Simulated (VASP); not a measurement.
Write the native input for VASP 6.6.1 that does the following.

* Task: single point
* Functional: r2SCAN
* Potentials or basis: VASP PAW PBE potentials, release 64 (S, Zr_sv)
* Cutoff: 550 eV
* k mesh: 8 × 8 × 11
* Occupations: fermi-dirac, width 0.1 eV
* Spin: no spin polarisation
* Dipole correction: no
* Further INCAR settings: ALGO = Normal; EDIFF = 1e-06; NBANDS = 19

The system is ZrS2.

```xyz
3
Lattice="4.7506 0.0000 0.0000 -2.3753 4.1142 0.0000 0.0000 0.0000 3.1055" Properties=species:S:1:pos:R:3 pbc="T T T"
S    -0.0002    2.7429    1.3975
S     2.3756    1.3713    1.7080
Zr    0.0000    0.0000    0.0000
```

The input as run:

POSCAR

```
ZrS2
1.0
    4.7506320000      0.0000000000      0.0000000000
   -2.3753160000      4.1141710000      0.0000000000
    0.0000000000      0.0000000000      3.1054910000
S Zr
2 1
Direct
    0.3333000000      0.6667000000      0.4500000000
    0.6667000000      0.3333000000      0.5500000000
    0.0000000000      0.0000000000      0.0000000000
```

INCAR.step1

```
PREC = Accurate
ENCUT = 550
ISMEAR = -1
SIGMA = 0.1
LREAL = F
LASPH = T
NELM = 120
NBANDS = 19
GGA = PE
ALGO = Normal
EDIFF = 1E-5
LWAVE = T
LCHARG = F
GGA_COMPAT = F
```

INCAR.step2

```
PREC = Accurate
ENCUT = 550
EDIFF = 1E-6
ISMEAR = -1
SIGMA = 0.1
LREAL = F
LASPH = T
NELM = 120
ALGO = Normal
ISIF = 2
LWAVE = F
LCHARG = F
METAGGA = R2SCAN
LMIXTAU = T
NBANDS = 19
ISTART = 1
GGA_COMPAT = F
```

KPOINTS

```
Automatic mesh
0
Gamma
  8 8 11
```

Potentials or basis: VASP PAW PBE potentials, release 64 (S, Zr_sv).

Run with:

```console
$ cat potpaw_PBE.64/S/POTCAR potpaw_PBE.64/Zr_sv/POTCAR > POTCAR
$ cp INCAR.step1 INCAR
$ mpirun -np 1 vasp_std > vasp.out
$ cp INCAR.step2 INCAR
$ mpirun -np 1 vasp_std > vasp.out
```

Results of the run:

```yaml
Pressure: -12.5 GPa
Largest_force: 0.077 eV/Å
Band_gap_on_the_k_mesh: zero (bands 12 and 13 overlap by 0.75 eV)
```

Caveat: the stress differs along the axes, from -16 to -6 GPa; the PAW data sets were made with another functional, which shifts forces and pressure a little.

It took 8 min on 1 thread of Oxide Virtual Turin-like Processor, on a shared host, peak memory 0.32 GiB.
